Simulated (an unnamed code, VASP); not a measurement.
SiRu: VASP beside the unnamed code

```
Ru Si
1.0
     2.89655    0.00000    0.00000
     0.00000    2.89655    0.00000
     0.00000    0.00000    2.89655
Ru Si
1 1
Direct
  0.00000 0.00000 0.00000
  0.50000 0.50000 0.50000
```

Change from the starting cell: volume scaled by 0.98.

Alike in both runs: task single point; functional PBEsol; k mesh 9 × 9 × 9; occupations fermi-dirac, width 0.05 eV; no spin polarisation.

|  | VASP | unnamed code |
| --- | --- | --- |
| version | VASP 6.6.1 | unnamed code |
| potentials or method | VASP PAW PBE potentials, release 64 (Ru_pv, Si), cutoff 500 eV | all-electron LAPW, scalar-relativistic |

```tsv
	VASP	unnamed code	unnamed code less VASP
gap on the k mesh at the Fermi level (eV)	none	none	-
pressure (GPa)	4.6	4.3	-0.25
```

VASP's potentials were made for PBE, not for PBEsol. A gap of «none» marks a metal or a gap that the smearing closes. The unnamed code ran all-electron here, and VASP with PAW potentials.

Run times:

- unnamed code: 15 s of wall time on 1 thread of an Intel Xeon at 2.5 GHz (Skylake/Cascade Lake), started by `dft run input.yaml --threads 1 --pin off --max-ram 3072MiB --backend cpu --events-out ev --progress --plain --runs-dir out`.

Each run was timed once on a host shared with other jobs, which can slow it. A run may also have computed things that aren't shown. The unnamed code was a development build.
